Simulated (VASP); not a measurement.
# Rh (P6_3/mmc) in VASP: a series of runs

Rh is run at these levels: PBE; tasks: single point.

Program: VASP 6.6.1. These are calculated values, not measurements. Logs are shortened: lines on timing, memory, paths and dates and some standing lists are left out, and cuts for length are marked.

## 1. The cell of the first run

It takes space group P6_3/mmc (No. 194, hexagonal). Conventional cell: a = 2.725 Å, b = 2.725 Å, c = 4.386 Å, α = 90.00°, β = 90.00°, γ = 120.00°. Within 3.6 Å of Rh (site symmetry -6m2) lie 12 Rh at 2.70 to 2.72 Å.

This isn't the form of Rh at room conditions, which is fcc.

## 2. Single point, PBE

INCAR reads:

```
  PREC = Accurate
  ENCUT = 520
  EDIFF = 1E-6
  ISMEAR = 0
  SIGMA = 0.1
  LREAL = False
  LASPH = True
  NELM = 60
  ALGO = Fast
  ISIF = 2
  LWAVE = False
  LCHARG = False
  GGA = PE
  NBANDS = 22
```

KPOINTS reads:

```
Automatic mesh
0
Gamma
  18 18 10
```

POSCAR reads:

```
Rh
1.0
    2.7245411432      0.0000000000      0.0000000000
   -1.3622705716      2.3595218437      0.0000000000
    0.0000000000      0.0000000000      4.3857155972
Rh
2
Direct
    0.3333333333      0.6666666667      0.2500000000
    0.6666666667      0.3333333333      0.7500000000
```

Potentials or basis: VASP PAW PBE potentials, release 64 (Rh_pv).

Started as:

```sh
$ cat potpaw_PBE.64/Rh_pv/POTCAR > POTCAR
$ mpirun -np 1 vasp_std > vasp.out
```

OUTCAR:

```text
PREC = Accurate
   ENCUT = 520
   EDIFF = 1E-6
   ISMEAR = 0
   LREAL = False
   LASPH = True
   NELM = 60
   ISIF = 2
   GGA = PE

 ion  position               nearest neighbor table
   1  0.333  0.667  0.250-   2 2.70   2 2.70   2 2.70   2 2.70   2 2.70   2 2.70
   2  0.667  0.333  0.750-   1 2.70   1 2.70   1 2.70   1 2.70   1 2.70   1 2.70

  LATTYP: Found a hexagonal cell.
 ALAT       =     2.7245411432
 C/A-ratio  =     1.6097079716

  Lattice vectors:

 A1 = (   2.7245411432,   0.0000000000,   0.0000000000)
 A2 = (  -1.3622705716,   2.3595218437,   0.0000000000)
 A3 = (   0.0000000000,   0.0000000000,   4.3857155972)

Analysis of symmetry for initial positions (statically):
=====================================================================
 Subroutine PRICEL returns:
 Original cell was already a primitive cell.

 Routine SETGRP: Setting up the symmetry group for a
 hexagonal supercell.

 Subroutine GETGRP returns: Found 24 space group operations
 (whereof 12 operations were pure point group operations)
 out of a pool of 24 trial point group operations.

The static configuration has the point symmetry D_3d.
 The point group associated with its full space group is D_6h.

Analysis of symmetry for dynamics (positions and initial velocities):
=====================================================================
 Subroutine PRICEL returns:
 Original cell was already a primitive cell.

 Routine SETGRP: Setting up the symmetry group for a
 hexagonal supercell.

 Subroutine GETGRP returns: Found 24 space group operations
 (whereof 12 operations were pure point group operations)
 out of a pool of 24 trial point group operations.

The dynamic configuration has the point symmetry D_3d.
 The point group associated with its full space group is D_6h.

 Subroutine INISYM returns: Found 24 space group operations
 (whereof 12 operations are pure point group operations),
 and found     1 'primitive' translations

----------------------------------------------------------------------------------------

                                     Primitive cell

  volume of cell :      28.1941

  direct lattice vectors                    reciprocal lattice vectors
     2.724541143  0.000000000  0.000000000     0.367034281  0.211907341  0.000000000
    -1.362270572  2.359521844  0.000000000     0.000000000  0.423814682  0.000000000
     0.000000000  0.000000000  4.385715597     0.000000000  0.000000000  0.228012961

  length of vectors
     2.724541143  2.724541143  4.385715597     0.423814682  0.423814682  0.228012961

  position of ions in fractional coordinates (direct lattice)
     0.333333333  0.666666667  0.250000000
     0.666666667  0.333333333  0.750000000

  ion indices of the primitive-cell ions
   primitive index   ion index
                 1           1
                 2           2

----------------------------------------------------------------------------------------

 KPOINTS: Automatic mesh

Automatic generation of k-mesh.
 Grid dimensions read from file:
 generate k-points for:   18   18   10

 Generating k-lattice:

  Cartesian coordinates                     Fractional coordinates (reciprocal lattice)
     0.020390793  0.011772630  0.000000000     0.055555556  0.000000000  0.000000000
     0.000000000  0.023545260  0.000000000     0.000000000  0.055555556  0.000000000
     0.000000000  0.000000000  0.022801296     0.000000000  0.000000000  0.100000000

  Length of vectors
     0.023545260  0.023545260  0.022801296

  Shift w.r.t. Gamma in fractional coordinates (k-lattice)
     0.000000000  0.000000000  0.000000000

 Subroutine IBZKPT returns following result:
 ===========================================

 Found    222 irreducible k-points:

 Following reciprocal coordinates:
            Coordinates               Weight
  0.000000  0.000000  0.000000      1.000000
  0.055556  0.000000  0.000000      6.000000
  0.111111  0.000000  0.000000      6.000000
  0.166667  0.000000  0.000000      6.000000
  0.222222  0.000000  0.000000      6.000000
  0.277778  0.000000  0.000000      6.000000
[... 16 lines left out ...]
  0.333333  0.111111  0.000000     12.000000
  0.388889  0.111111  0.000000     12.000000
 [... further k-points ...]
   k-points           NKPTS =    222   k-points in BZ     NKDIM =    222   number of bands    NBANDS=     22
   number of dos      NEDOS =    301   number of ions     NIONS =      2
   total plane-waves  NPLWV =  14400
   dimension x,y,z NGX =    20 NGY =   20 NGZ =   36
   dimension x,y,z NGXF=    40 NGYF=   40 NGZF=   72
   ions per type =               2
   NGX,Y,Z   is equivalent  to a cutoff of  12.20, 12.20, 13.65 a.u.
   NGXF,Y,Z  is equivalent  to a cutoff of  24.41, 24.41, 27.29 a.u.
 SYSTEM =  unknown system
   PREC   = accura    normal or accurate (medium, high low for compatibility)
   ISTART =      0    job   : 0-new  1-cont  2-samecut
   ICHARG =      2    charge: 1-file 2-atom 10-const
   ISPIN  =      1    spin polarized calculation?
   LNONCOLLINEAR =      F non collinear calculations
   LSORBIT =      F    spin-orbit coupling
   LASPH  =      T    aspherical Exc in radial PAW
   ENCUT  =  520.0 eV  38.22 Ry    6.18 a.u.   5.07  5.07  8.15*2*pi/ulx,y,z
   NELM   =     60;   NELMIN=  2; NELMDL= -5     # of ELM steps
   EDIFF  = 0.1E-05   stopping-criterion for ELM
   LREAL  =      F    real-space projection
   EDIFFG = 0.1E-04   stopping-criterion for IOM
   NSW    =      0    number of steps for IOM
   IBRION =     -1    ionic relax: 0-MD 1-quasi-New 2-CG
   NFREE  =      0    steps in history (QN), initial steepest desc. (CG)
   ISIF   =      2    stress and relaxation
   ISYM   =      2    0-nonsym 1-usesym 2-fastsym
   POTIM  = 0.5000    time-step for ionic-motion
   TEBEG  =    0.0;   TEEND  =   0.0 temperature during run
   PSTRESS=    0.0 pullay stress
   NELECT =      30.0000    total number of electrons
   NUPDOWN=      -1.0000    fix difference up-down
   EMIN   =  10.00;   EMAX   =-10.00  energy-range for DOS
   EFERMI =   0.00;   METHOD = LEGACY
   ISMEAR =     0;   SIGMA  =   0.10  broadening in eV -4-tet -1-fermi 0-gaus
   EFERMI_NEDOS =   21; number of points for ismear=-14 and -15
   IALGO  =     68    algorithm
   IMIX   =      4    mixing-type and parameters
     AMIX     =   0.40;   BMIX     =  1.00
     AMIX_MAG =   1.60;   BMIX_MAG =  1.00
  volume/ion in A,a.u.               =      14.10        95.13
  Fermi-wavevector in a.u.,A,eV,Ry     =   1.671332  3.158359 38.005827  2.793349
  Thomas-Fermi vector in A             =   2.756673
   LORBIT       =      0    0 simple, 1 ext, 2 COOP (PROOUT), +10 PAW based schemes
   GGA     = PE    functional components
   LHFCALC =     F    Hartree Fock is set to
   AEXX    =    0.0000 exact exchange contribution
   IVDW    =     0    specifies the selected vdW correction
   LEPSILON=     F    determine dielectric tensor
   LRPA    =     F    only Hartree local field effects (RPA)
 non-spin polarized calculation
 RMM-DIIS sequential band-by-band and
 Gauss-broadening in eV      SIGMA  =   0.10
  energy-cutoff  :      520.00
  volume of cell :       28.19
 maximum number of plane-waves:       780
   NGX = 11   NGY = 11   NGZ = 17

 number of electron      30.0000011 magnetization

 Free energy of the ion-electron system (eV)
  ---------------------------------------------------
  ext. energy  EPLUGINS =         0.00000000
  ---------------------------------------------------
  free energy    TOTEN  =       -14.45080191 eV

  energy without entropy =      -14.43400120  energy(sigma->0) =      -14.44240155

 E-fermi :  11.5497     XC(G=0): -13.8694

 val. band max:       11.5491831433   @ k =   0.0000   0.0000   0.3000
 cond. band min:      11.5512285164   @ k =   0.2222   0.0556   0.4000
 fundamental gap:      0.0020453731
 Fermi energy:        11.5497238900

 k-point     1 :       0.0000    0.0000    0.0000
  band No.  band energies     occupation
      1     -35.5772      2.00000
      2     -34.9637      2.00000
      3     -34.9637      2.00000
      4     -34.8819      2.00000
      5     -34.8624      2.00000
      6     -34.8624      2.00000
[... 14 lines left out ...]
     21      29.7103      0.00000
     22      30.2416      0.00000

 k-point     2 :       0.0556    0.0000    0.0000
  band No.  band energies     occupation
      1     -35.5706      2.00000
      2     -34.9785      2.00000
      3     -34.9686      2.00000
      4     -34.8847      2.00000
      5     -34.8777      2.00000
      6     -34.8647      2.00000
[... 14 lines left out ...]
     21      29.8297      0.00000
     22      30.3224      0.00000

 k-point     3 :       0.1111    0.0000    0.0000
  band No.  band energies     occupation
      1     -35.5512      2.00000
      2     -35.0209      2.00000
      3     -34.9824      2.00000
      4     -34.9216      2.00000
      5     -34.8933      2.00000
      6     -34.8715      2.00000
[... 14 lines left out ...]
     21      30.1439      0.00000
     22      30.2582      0.00000

 k-point     4 :       0.1667    0.0000    0.0000
  band No.  band energies     occupation
      1     -35.5202      2.00000
      2     -35.0860      2.00000
      3     -35.0031      2.00000
      4     -34.9881      2.00000
      5     -34.9076      2.00000
      6     -34.8823      2.00000
[... 14 lines left out ...]
     21      30.0680      0.00000
     22      30.3456      0.00000

 k-point     5 :       0.2222    0.0000    0.0000
  band No.  band energies     occupation
      1     -35.4796      2.00000
      2     -35.1660      2.00000
      3     -35.0682      2.00000
      4     -35.0280      2.00000
      5     -34.9276      2.00000
      6     -34.8960      2.00000
[... 417 lines left out ...]
 k-point    22 :       0.2778    0.1111    0.0000
  band No.  band energies     occupation
      1     -35.3673      2.00000
      2     -35.3231      2.00000
      3     -35.2447      2.00000
      4     -35.0904      2.00000
      5     -34.9920      2.00000
      6     -34.9587      2.00000
[... 14 lines left out ...]
     21      24.7545      0.00000
     22      27.5040      0.00000

 k-point    23 :       0.3333    0.1111    0.0000
  band No.  band energies     occupation
      1     -35.3839      2.00000
      2     -35.3192      2.00000
      3     -35.2892      2.00000
      4     -35.1196      2.00000
      5     -35.0243      2.00000
      6     -34.9736      2.00000
[... 14 lines left out ...]
     21      23.8750      0.00000
     22      26.7928      0.00000

 k-point    24 :       0.3889    0.1111    0.0000
  band No.  band energies     occupation
      1     -35.4235      2.00000
      2     -35.3181      2.00000
      3     -35.2804      2.00000
      4     -35.1384      2.00000
      5     -35.0528      2.00000
      6     -34.9832      2.00000
[... 14 lines left out ...]
     21      23.2606      0.00000
     22      26.1891      0.00000

 [... further k-points ...]
[... 5 lines left out ...]
  --------------------------------------------------------------------------------------
  -------------------------------------------------------------------------------------
  Total        0.0083566      0.0083566     -0.0008038      0.0000000     -0.0000000      0.0000000
  in kB        0.4748772      0.4748772     -0.0456754      0.0000000     -0.0000000      0.0000000
  external PRESSURE =       0.3013597 kB  Pullay stress =       0.0000000 kB

 VOLUME and BASIS-vectors are now :
 -----------------------------------------------------------------------------
  energy-cutoff  :      520.00
  volume of cell :       28.19
      direct lattice vectors                 reciprocal lattice vectors
     2.724541143  0.000000000  0.000000000     0.367034281  0.211907341  0.000000000
    -1.362270572  2.359521844  0.000000000     0.000000000  0.423814682  0.000000000
     0.000000000  0.000000000  4.385715597     0.000000000  0.000000000  0.228012961

 POSITION                                       TOTAL-FORCE (eV/Angst)
 -----------------------------------------------------------------------------------
     -0.00000      1.57301      1.09643        -0.000000      0.000000      0.000000
      1.36227      0.78651      3.28929         0.000000      0.000000      0.000000
 -----------------------------------------------------------------------------------
    total drift:                               -0.000000      0.000000     -0.000000

  FREE ENERGIE OF THE ION-ELECTRON SYSTEM (eV)
  ---------------------------------------------------
  free  energy   TOTEN  =       -14.4508019053 eV

  energy  without entropy=      -14.4340012007  energy(sigma->0) =      -14.44240155
```

It took 44 s on 1 thread of Intel Xeon 6975P-C (Granite Rapids), shared host; peak memory 0.22 GiB.

Results:

| Property | Result |
| --- | --- |
| Free energy | -14.4508 eV |
| Pressure | 0.0 GPa |
| Band gap on the k mesh | zero (bands 15 and 16 overlap by 2.32 eV) |

## 3. Single point, PBE

INCAR reads:

```
SYSTEM = Rh
PREC = Accurate
ENCUT = 520
EDIFF = 1E-6
ISMEAR = 1
SIGMA = 0.1
LREAL = .False.
LASPH = .True.
NELM = 60
ALGO = Fast
ISIF = 2
LWAVE = .False.
LCHARG = .False.
GGA = PE
NBANDS = 22
```

KPOINTS reads:

```
Automatic mesh
0
Gamma
  18 18 10
  0 0 0
```

POSCAR reads:

```
Rh
1.0
    2.7272039434      0.0000000000      0.0000000000
   -1.3636019717      2.3618278963      0.0000000000
    0.0000000000      0.0000000000      4.3754122045
Rh
2
Direct
    0.3333333333      0.6666666667      0.2500000000
    0.6666666667      0.3333333333      0.7500000000
```

Potentials or basis: VASP PAW PBE potentials, release 64 (Rh_pv).

Started as:

```sh
$ cat potpaw_PBE.64/Rh_pv/POTCAR > POTCAR
$ mpirun -np 1 vasp_std > vasp.out
```

It took 46 s on 1 thread of Intel Xeon 6975P-C (Granite Rapids), shared host; peak memory 0.22 GiB.

It converged, with:

```yaml
Free_energy: -14.4422 eV
Pressure: 0.1 GPa
Band_gap_on_the_k_mesh: zero (bands 15 and 16 overlap by 2.32 eV)
```

Stress tensor (GPa, compression positive):
```
-0.14  0.00  0.00
 0.00 -0.14  0.00
 0.00  0.00  0.45
```

Levels at points of the mesh, in eV from the Fermi level:
```csv
k point,band 13,band 14,band 15,band 16,band 17,band 18
"(0.00, 0.00, 0.00)",-2.42,-1.92,-1.92,0.11,0.11,0.82
"(0.50, 0.00, 0.00)",-2.12,0.35,0.60,0.66,2.92,4.98
"(0.00, 0.00, 0.50)",-3.06,-3.06,-0.44,-0.44,-0.44,-0.44
"(0.50, 0.00, 0.50)",-0.32,-0.32,0.54,0.54,2.62,2.62
```
